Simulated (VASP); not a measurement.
A run of VASP 6.6.1 is set up as follows.

File POSCAR:

```
NiPt
1.0
    2.7099397941      0.0000000000      0.0000000000
    0.0000000000      2.7099397941      0.0000000000
    0.0000000000      0.0000000000      3.5783200000
Ni Pt
1 1
Direct
    0.5000000000      0.5000000000      0.5000000000
    0.0000000000      0.0000000000      0.0000000000
```

Contents of INCAR.step1:

```
PREC = Accurate ; ENCUT = 520
ISMEAR = -1 ; SIGMA = 0.1
LREAL = F ; LASPH = T
NELM = 150 ; ISPIN = 2
MAGMOM = 1.5 -0.6 ; LMAXMIX = 4
NBANDS = 21 ; GGA = PE
ALGO = Normal ; EDIFF = 1E-4
LWAVE = T ; LCHARG = F
```

The input INCAR.step2:

```
PREC = Accurate ; ENCUT = 520
EDIFF = 1E-6 ; ISMEAR = -1
SIGMA = 0.1 ; LREAL = F
LASPH = T ; NELM = 150
ALGO = Normal ; ISIF = 2
LWAVE = F ; LCHARG = T
ISPIN = 2 ; MAGMOM = 1.5 -0.6
LORBIT = 11 ; LMAXMIX = 4
METAGGA = R2SCAN ; LMIXTAU = T
LELF = T ; LVHAR = T
NBANDS = 21 ; ISTART = 1
```

Contents of KPOINTS:

```
Automatic mesh
0
Gamma
  11 11 8
```

Potentials or basis: VASP PAW PBE potentials, release 64 (Ni, Pt).

The run is started by

```bash
$ cat potpaw_PBE.64/Ni/POTCAR potpaw_PBE.64/Pt/POTCAR > POTCAR
$ cp INCAR.step1 INCAR
$ mpirun -np 1 vasp_std > vasp.out
$ cp INCAR.step2 INCAR
$ mpirun -np 1 vasp_std > vasp.out
```

What does it give for the pressure?

0.2 GPa.

Predict the site moments.

Ni +0.91; Pt +0.35 μB.

What does it give for the net moment?

1.24 μB per cell.

Stress tensor (GPa, compression positive):
```
0.09 0.00 0.00
0.00 0.09 0.00
0.00 0.00 0.31
```

Caveat: the PAW data sets were made with another functional, which shifts forces and pressure a little.

Time and hardware: a run of the r2SCAN single point behind this (2 atoms in its input) took 2.7 min on one MPI rank of Intel Xeon 6975P-C (Granite Rapids). The host was shared with other jobs, which can slow a run.
